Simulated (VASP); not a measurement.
# C (I4_1/amd) in VASP: further runs

The runs below take C through single point, with LDA.

All numbers are computed with VASP 6.6.1; they aren't measurements. Logs are shortened: lines on timing, memory, paths and dates and some standing lists are left out, and cuts for length are marked.

### 1 The cell of the first run

It takes space group I4_1/amd (No. 141, tetragonal). Conventional cell: a = 2.522 Å, b = 2.522 Å, c = 3.531 Å, α = 90.00°, β = 90.00°, γ = 90.00°. Within 2.1 Å of C (site symmetry -4m2) lie 4 C at 1.54 Å.

### 2 Single point, LDA (zz strain of -1 %)

INCAR reads:

```
SYSTEM = C
  PREC = Accurate
  ENCUT = 600
  EDIFF = 1E-6
  ISMEAR = -1
  SIGMA = 0.03
  LREAL = .FALSE.
  LASPH = .TRUE.
  NELM = 120
  ALGO = Normal
  ISIF = 2
  LWAVE = .FALSE.
  LCHARG = .FALSE.
  NBANDS = 11
  GGA_COMPAT = .FALSE.
```

KPOINTS reads:

```
regular mesh
0
G
  16 16 16
  0 0 0
```

POSCAR reads:

```
C
1.0
    0.0000000000      1.7834000000      1.7655660000
    1.7834000000      0.0000000000      1.7655660000
    1.7834000000      1.7834000000      0.0000000000
C
2
Direct
    0.5000000000      0.5000000000      0.5000000000
    0.7500000000      0.7500000000      0.7500000000
```

Potentials or basis: VASP PAW LDA potentials, release 64 (C).

Launch:

```bash
> cat potpaw_LDA.64/C/POTCAR > POTCAR
> mpirun -np 1 vasp_std > vasp.out
```

OUTCAR:

```text
SYSTEM = C
   PREC = Accurate
   ENCUT = 600
   EDIFF = 1E-6
   ISMEAR = -1
   LREAL = .FALSE.
   LASPH = .TRUE.
   NELM = 120
   ISIF = 2

 ion  position               nearest neighbor table
   1  0.500  0.500  0.500-   2 1.54   2 1.54   2 1.54   2 1.54
   2  0.750  0.750  0.750-   1 1.54   1 1.54   1 1.54   1 1.54

  LATTYP: Found a body centered tetragonal cell.
 ALAT       =     2.5221084671
 C/A-ratio  =     1.4000714267

  Lattice vectors:

 A1 = (   0.0000000000,  -1.7834000000,  -1.7655660000)
 A2 = (   0.0000000000,   1.7834000000,  -1.7655660000)
 A3 = (   1.7834000000,   0.0000000000,   1.7655660000)

Analysis of symmetry for initial positions (statically):
=====================================================================
 Subroutine PRICEL returns:
 Original cell was already a primitive cell.

 Routine SETGRP: Setting up the symmetry group for a
 body centered tetragonal supercell.

 Subroutine GETGRP returns: Found 16 space group operations
 (whereof  8 operations were pure point group operations)
 out of a pool of 16 trial point group operations.

The static configuration has the point symmetry D_2d.
 The point group associated with its full space group is D_4h.

Analysis of symmetry for dynamics (positions and initial velocities):
=====================================================================
 Subroutine PRICEL returns:
 Original cell was already a primitive cell.

 Routine SETGRP: Setting up the symmetry group for a
 body centered tetragonal supercell.

 Subroutine GETGRP returns: Found 16 space group operations
 (whereof  8 operations were pure point group operations)
 out of a pool of 16 trial point group operations.

The dynamic configuration has the point symmetry D_2d.
 The point group associated with its full space group is D_4h.

 Subroutine INISYM returns: Found 16 space group operations
 (whereof  8 operations are pure point group operations),
 and found     1 'primitive' translations

----------------------------------------------------------------------------------------

                                     Primitive cell

  volume of cell :      11.2308

  direct lattice vectors                    reciprocal lattice vectors
     0.000000000  1.783400000  1.765566000    -0.280363351  0.280363351  0.283195304
     1.783400000  0.000000000  1.765566000     0.280363351 -0.280363351  0.283195304
     1.783400000  1.783400000  0.000000000     0.280363351  0.280363351 -0.283195304

  length of vectors
     2.509529609  2.509529609  2.522108467     0.487244084  0.487244084  0.487244084

  position of ions in fractional coordinates (direct lattice)
     0.500000000  0.500000000  0.500000000
     0.750000000  0.750000000  0.750000000

  ion indices of the primitive-cell ions
   primitive index   ion index
                 1           1
                 2           2

----------------------------------------------------------------------------------------

 KPOINTS: regular mesh

Automatic generation of k-mesh.
 Grid dimensions read from file:
 generate k-points for:   16   16   16

 Generating k-lattice:

  Cartesian coordinates                     Fractional coordinates (reciprocal lattice)
    -0.017522709  0.017522709  0.017699706     0.062500000  0.000000000  0.000000000
     0.017522709 -0.017522709  0.017699706     0.000000000  0.062500000  0.000000000
     0.017522709  0.017522709 -0.017699706     0.000000000  0.000000000  0.062500000

  Length of vectors
     0.030452755  0.030452755  0.030452755

  Shift w.r.t. Gamma in fractional coordinates (k-lattice)
     0.000000000  0.000000000  0.000000000

 Subroutine IBZKPT returns following result:
 ===========================================

 Found    349 irreducible k-points:

 Following reciprocal coordinates:
            Coordinates               Weight
  0.000000  0.000000  0.000000      1.000000
  0.062500  0.000000  0.000000      8.000000
  0.125000  0.000000  0.000000      8.000000
  0.187500  0.000000  0.000000      8.000000
  0.250000  0.000000  0.000000      8.000000
  0.312500  0.000000  0.000000      8.000000
[... 16 lines left out ...]
 -0.125000  0.062500  0.000000      8.000000
 -0.062500  0.062500  0.000000      4.000000
 [... further k-points ...]
   k-points           NKPTS =    349   k-points in BZ     NKDIM =    349   number of bands    NBANDS=     11
   number of dos      NEDOS =    301   number of ions     NIONS =      2
   total plane-waves  NPLWV =   8000
   dimension x,y,z NGX =    20 NGY =   20 NGZ =   20
   dimension x,y,z NGXF=    40 NGYF=   40 NGZF=   40
   ions per type =               2
   NGX,Y,Z   is equivalent  to a cutoff of  13.25, 13.25, 13.18 a.u.
   NGXF,Y,Z  is equivalent  to a cutoff of  26.50, 26.50, 26.37 a.u.
 SYSTEM =  C
   PREC   = accura    normal or accurate (medium, high low for compatibility)
   ISTART =      0    job   : 0-new  1-cont  2-samecut
   ICHARG =      2    charge: 1-file 2-atom 10-const
   ISPIN  =      1    spin polarized calculation?
   LNONCOLLINEAR =      F non collinear calculations
   LSORBIT =      F    spin-orbit coupling
   LASPH  =      T    aspherical Exc in radial PAW
   ENCUT  =  600.0 eV  44.10 Ry    6.64 a.u.   5.01  5.01  5.04*2*pi/ulx,y,z
   NELM   =    120;   NELMIN=  2; NELMDL= -5     # of ELM steps
   EDIFF  = 0.1E-05   stopping-criterion for ELM
   LREAL  =      F    real-space projection
   EDIFFG = 0.1E-04   stopping-criterion for IOM
   NSW    =      0    number of steps for IOM
   IBRION =     -1    ionic relax: 0-MD 1-quasi-New 2-CG
   NFREE  =      0    steps in history (QN), initial steepest desc. (CG)
   ISIF   =      2    stress and relaxation
   ISYM   =      2    0-nonsym 1-usesym 2-fastsym
   POTIM  = 0.5000    time-step for ionic-motion
   TEBEG  =    0.0;   TEEND  =   0.0 temperature during run
   PSTRESS=    0.0 pullay stress
   NELECT =       8.0000    total number of electrons
   NUPDOWN=      -1.0000    fix difference up-down
   EMIN   =  10.00;   EMAX   =-10.00  energy-range for DOS
   EFERMI =   0.00;   METHOD = LEGACY
   ISMEAR =    -1;   SIGMA  =   0.03  broadening in eV -4-tet -1-fermi 0-gaus
   EFERMI_NEDOS =   21; number of points for ismear=-14 and -15
   IALGO  =     38    algorithm
   IMIX   =      4    mixing-type and parameters
     AMIX     =   0.40;   BMIX     =  1.00
     AMIX_MAG =   1.60;   BMIX_MAG =  1.00
  volume/ion in A,a.u.               =       5.62        37.89
  Fermi-wavevector in a.u.,A,eV,Ry     =   1.462068  2.762909 29.084409  2.137644
  Thomas-Fermi vector in A             =   2.578325
   LORBIT       =      0    0 simple, 1 ext, 2 COOP (PROOUT), +10 PAW based schemes
   GGA     = CA    functional components
   LHFCALC =     F    Hartree Fock is set to
   AEXX    =    0.0000 exact exchange contribution
   IVDW    =     0    specifies the selected vdW correction
   LEPSILON=     F    determine dielectric tensor
   LRPA    =     F    only Hartree local field effects (RPA)
 non-spin polarized calculation
  energy-cutoff  :      600.00
  volume of cell :       11.23
 maximum number of plane-waves:       388
   NGX =  9   NGY =  9   NGZ =  9

 number of electron       7.9999999 magnetization

 Free energy of the ion-electron system (eV)
  ---------------------------------------------------
  ext. energy  EPLUGINS =         0.00000000
  ---------------------------------------------------
  free energy    TOTEN  =       -20.24599528 eV

  energy without entropy =      -20.24599528  energy(sigma->0) =      -20.24599528

 E-fermi :  10.4391     XC(G=0): -13.5481

 val. band max:        9.9694589586   @ k =   0.0000   0.0000   0.0000
 cond. band min:      13.8326613069   @ k =   0.3750   0.3750   0.0000
 fundamental gap:      3.8632023483
 Fermi energy:        10.4390851141

 k-point     1 :       0.0000    0.0000    0.0000
  band No.  band energies     occupation
      1     -11.5825      2.00000
      2       9.8187      2.00000
      3       9.8187      2.00000
      4       9.9695      2.00000
      5      15.3590      0.00000
      6      15.4818      0.00000
      7      15.4818      0.00000
      8      23.6523      0.00000
      9      29.0062      0.00000
     10      36.3466      0.00000
     11      36.8613      0.00000

 k-point     2 :       0.0625    0.0000    0.0000
  band No.  band energies     occupation
      1     -11.4738      2.00000
      2       9.1318      2.00000
      3       9.6263      2.00000
      4       9.7365      2.00000
      5      15.6332      0.00000
      6      15.7289      0.00000
      7      15.9092      0.00000
      8      23.7222      0.00000
      9      29.1867      0.00000
     10      34.6798      0.00000
     11      35.0540      0.00000

 k-point     3 :       0.1250    0.0000    0.0000
  band No.  band energies     occupation
      1     -11.1480      2.00000
      2       7.4603      2.00000
      3       9.1553      2.00000
      4       9.2688      2.00000
      5      16.2541      0.00000
      6      16.3367      0.00000
      7      16.7773      0.00000
      8      23.9272      0.00000
      9      29.6352      0.00000
     10      33.2066      0.00000
     11      33.5211      0.00000

 k-point     4 :       0.1875    0.0000    0.0000
  band No.  band energies     occupation
      1     -10.6073      2.00000
      2       5.4235      2.00000
      3       8.5863      2.00000
      4       8.7127      2.00000
      5      16.9805      0.00000
      6      17.0478      0.00000
      7      17.5796      0.00000
      8      24.2442      0.00000
      9      30.1064      0.00000
     10      32.3434      0.00000
     11      32.5886      0.00000
[... 239 lines left out ...]
 k-point    22 :      -0.1875    0.0625    0.0000
  band No.  band energies     occupation
      1     -10.2903      2.00000
      2       4.7598      2.00000
      3       7.5779      2.00000
      4       8.7554      2.00000
      5      16.9139      0.00000
      6      17.8523      0.00000
      7      18.0234      0.00000
      8      24.1811      0.00000
      9      30.3332      0.00000
     10      30.9586      0.00000
     11      32.9059      0.00000

 k-point    23 :      -0.1250    0.0625    0.0000
  band No.  band energies     occupation
      1     -10.8992      2.00000
      2       6.7931      2.00000
      3       8.1397      2.00000
      4       9.2869      2.00000
      5      16.2494      0.00000
      6      17.1368      0.00000
      7      17.2994      0.00000
      8      23.9643      0.00000
      9      29.9254      0.00000
     10      31.6045      0.00000
     11      33.2521      0.00000

 k-point    24 :      -0.0625    0.0625    0.0000
  band No.  band energies     occupation
      1     -11.2947      2.00000
      2       8.4282      2.00000
      3       8.8700      2.00000
      4       9.6319      2.00000
      5      15.7737      0.00000
      6      16.3415      0.00000
      7      16.4646      0.00000
      8      23.8106      0.00000
      9      29.4554      0.00000
     10      32.8814      0.00000
     11      34.2150      0.00000

 [... further k-points ...]
[... 5 lines left out ...]
  --------------------------------------------------------------------------------------
  -------------------------------------------------------------------------------------
  Total       -0.7829896     -0.7829896     -0.1305928      0.0000000      0.0000000      0.0000000
  in kB     -111.7004952   -111.7004952    -18.6302297      0.0000000      0.0000000      0.0000000
  external PRESSURE =     -80.6770733 kB  Pullay stress =       0.0000000 kB

 VOLUME and BASIS-vectors are now :
 -----------------------------------------------------------------------------
  energy-cutoff  :      600.00
  volume of cell :       11.23
      direct lattice vectors                 reciprocal lattice vectors
     0.000000000  1.783400000  1.765566000    -0.280363351  0.280363351  0.283195304
     1.783400000  0.000000000  1.765566000     0.280363351 -0.280363351  0.283195304
     1.783400000  1.783400000  0.000000000     0.280363351  0.280363351 -0.283195304

 POSITION                                       TOTAL-FORCE (eV/Angst)
 -----------------------------------------------------------------------------------
      1.78340      1.78340      1.76557         0.000000      0.000000     -0.000000
      2.67510      2.67510      2.64835         0.000000      0.000000      0.000000
 -----------------------------------------------------------------------------------
    total drift:                                0.000000     -0.000000      0.000000

  FREE ENERGIE OF THE ION-ELECTRON SYSTEM (eV)
  ---------------------------------------------------
  free  energy   TOTEN  =       -20.2459952757 eV

  energy  without entropy=      -20.2459952756  energy(sigma->0) =      -20.24599528
```

Wall time 48 s (1 thread of Intel Xeon (Emerald Rapids), shared host); peak memory 0.14 GiB.

What came out:

```
Free energy            : -20.2460 eV
Pressure               : -8.1 GPa
Band gap on the k mesh : 3.86 eV (least direct gap 5.39 eV)
```

Levels at points of the mesh, in eV from the valence-band top:
| k point | band 1 | band 2 | band 3 | band 4 | band 5 | band 6 | band 7 | band 8 |
| --- | --- | --- | --- | --- | --- | --- | --- | --- |
| (0.00, 0.00, 0.00) | -21.55 | -0.15 | -0.15 | 0.00 | 5.39 | 5.51 | 5.51 | 13.68 |
| (0.50, 0.00, 0.00) | -15.65 | -13.57 | -3.00 | -2.82 | 8.28 | 8.32 | 9.10 | 15.40 |
| (0.50, 0.50, 0.00) | -12.67 | -12.67 | -6.55 | -6.55 | 4.47 | 4.47 | 16.71 | 16.71 |
| (0.50, 0.00, 0.50) | -12.83 | -12.83 | -6.40 | -6.40 | 4.71 | 4.71 | 16.65 | 16.65 |

Caveat: the cell differs from its parent crystal (zz strain of -1 %); the stress differs along the axes, from -11 to -2 GPa. A k mesh can miss the band edges.

### 3 Single point, LDA (zz strain of +1 %)

INCAR reads:

```
PREC = Accurate
ENCUT = 600
EDIFF = 1E-6
ISMEAR = -1
SIGMA = 0.03
LREAL = F
LASPH = T
NELM = 120
ALGO = Normal
ISIF = 2
LWAVE = F
LCHARG = F
GGA = CA
NBANDS = 11
GGA_COMPAT = F
```

KPOINTS reads:

```
regular mesh
0
Gamma
  16 16 16
```

POSCAR reads:

```
C
1.0
    0.0000000000      1.7834000000      1.8012340000
    1.7834000000      0.0000000000      1.8012340000
    1.7834000000      1.7834000000      0.0000000000
C
2
Direct
    0.5000000000      0.5000000000      0.5000000000
    0.7500000000      0.7500000000      0.7500000000
```

Potentials or basis: VASP PAW LDA potentials, release 64 (C).

Launch:

```bash
> cat potpaw_LDA.64/C/POTCAR > POTCAR
> mpirun -np 1 vasp_std > vasp.out
```

Wall time 32 s (1 thread of Intel Xeon 8481C, shared host); peak memory 0.15 GiB.

Results (log left out):

| Property | Result |
| --- | --- |
| Free energy | -20.2296 eV |
| Pressure | -16.5 GPa |
| Band gap on the k mesh | 3.95 eV (least direct gap 5.43 eV) |

Stress tensor (GPa, compression positive):
```
-13.44   0.00   0.00
  0.00 -13.44   0.00
  0.00   0.00 -22.65
```

Levels at points of the mesh, in eV from the valence-band top:
```csv
k point,band 2,band 3,band 4,band 5,band 6,band 7
"(0.00, 0.00, 0.00)",-0.15,0.00,0.00,5.43,5.43,5.55
"(0.50, 0.00, 0.00)",-13.30,-2.90,-2.72,8.20,8.33,8.88
"(0.50, 0.50, 0.00)",-12.69,-6.18,-6.18,4.79,4.79,16.39
"(0.50, 0.00, 0.50)",-12.54,-6.33,-6.33,4.56,4.56,16.43
```

Caveat: the cell differs from its parent crystal (zz strain of +1 %); the stress differs along the axes, from -23 to -13 GPa.
